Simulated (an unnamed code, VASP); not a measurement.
Cu: VASP beside the unnamed code

File INCAR:

```
SYSTEM = Cu
PREC = Accurate ; ENCUT = 820
EDIFF = 1E-6 ; ISMEAR = 0
SIGMA = 0.15 ; LREAL = .False.
LASPH = .True. ; NELM = 120
ALGO = Normal ; ISIF = 2
LWAVE = .False. ; LCHARG = .False.
NBANDS = 16 ; GGA_COMPAT = .False.
```

Contents of KPOINTS:

```
regular mesh
0
Gamma
  24 24 24
  0 0 0
```

File POSCAR:

```
Cu
1.0
   -1.3800783915      1.3800783915      1.3771802269
    1.3800783915     -1.3800783915      1.3771802269
    1.3800783915      1.3800783915     -1.3771802269
Cu
1
Direct
    0.0000000000      0.0000000000      0.0000000000
```

Input for the unnamed code:

```yaml
crystal:
  lattice:
    - [-1.3800783915, 1.3800783915, 1.3771802269]
    - [1.3800783915, -1.3800783915, 1.3771802269]
    - [1.3800783915, 1.3800783915, -1.3771802269]
  atoms:
    - { symbol: Cu, position: [0.0, 0.0, 0.0] }
basis:
  ecutwfc: 520.0
kpoints:
  mp_grid: { grid: [24, 24, 24] }
hamiltonian:
  xc: lda
  pseudopotentials: { kind: paw, paw: { folder: soft_1 } }
scf:
  occupations: { method: gaussian, width: 0.15 }
output:
  forces: true
  stress: true
  eigenvalues: true
```

Alike in both runs: task single point; functional LDA; k mesh 24 × 24 × 24; occupations gaussian, width 0.15 eV; no spin polarisation.

|  | VASP | unnamed code |
| --- | --- | --- |
| version | VASP 6.6.1 | unnamed code |
| potentials or method | VASP PAW LDA potentials, release 64 (Cu_sv_GW) | scalar-relativistic, plane waves, PAW |
| plane-wave cutoff (eV) | 820 | 520 |
| valence electrons in the cell | 19 | 19 |

The unnamed code gave:

- gap on the k mesh at the Fermi level (eV): none
- pressure (GPa): 8.3

Q: What did VASP give for the same quantities?

A: gap on the k mesh at the Fermi level (eV): none; pressure (GPa): 7.6.

The unnamed code warns that its potentials were made for another functional, while VASP's fit it. LDA's correlation is that of Perdew and Zunger in VASP and of Perdew and Wang (1992) in the unnamed code. A gap of «none» marks a metal or a gap that the smearing closes.

Cost of the runs:

|  | VASP | unnamed code |
| --- | --- | --- |
| wall time | not given | 4.1 s |
| run on | 1 core | 1 thread |
| processor | AMD EPYC 7R13 (Zen 3) | AMD EPYC 9R45 (Zen 5) |
| launch command | `mpirun -np 1 vasp_std > vasp.out` | `dft run input.yaml --threads 1 --pin off --max-ram 2048MiB --backend cpu --events-out ev --progress --plain --runs-dir out` |

Each run was timed once on a host shared with other jobs, which can slow it. A run may also have computed things that aren't shown. The unnamed code was a development build. These times show the scale of the cost.
